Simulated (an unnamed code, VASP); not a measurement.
# In2Ge: VASP beside the unnamed code

```
CELL_PARAMETERS angstrom
3.41977 0.00000 0.00000
-1.70989 2.96161 0.00000
0.00000 0.00000 7.40574
ATOMIC_POSITIONS crystal
In 0.33333 0.66667 0.68558
In 0.66667 0.33333 0.31442
Ge 0.00000 0.00000 0.00000
```

Alike in both runs: functional PBE; k mesh 6 × 6 × 2; occupations gaussian, width 0.1 eV; no spin polarisation.

The unnamed code relaxed the structure, and its values are those at the end. VASP's run is a single point on that final structure, the one shown.

```csv
,VASP,unnamed code
version,VASP 6.6.1,unnamed code
potentials or method,"VASP PAW PBE potentials, release 64 (In_d, Ge_d)","scalar-relativistic, plane waves, PAW"
plane-wave cutoff (eV),520,420
valence electrons in the cell,40,40
```

```tsv
	VASP	unnamed code	unnamed code less VASP
gap on the k mesh at the Fermi level (eV)	none	none	-
pressure (GPa)	0.1	0.1	-0.03
rms of the force components (eV/Å)	0.004	0.003	-0.0004
```

A gap of «none» marks a metal or a gap that the smearing closes. With one functional, cell and mesh, what is left measures potentials, basis and numerics.

The k mesh is coarse, so the values compare programs but aren't converged.

How long it took:

- unnamed code: 25 s of wall time on 1 thread of an Intel Xeon at 2.5 GHz (Skylake/Cascade Lake), started by `dft run input.yaml --threads 1 --pin off --max-ram 2560MiB --backend cpu --events-out ev --progress --plain --runs-dir out`.

Each time is that of a single run on a shared host, so it is rough. The unnamed code's time covers its whole relaxation, of 6 steps. The unnamed code was a development build.
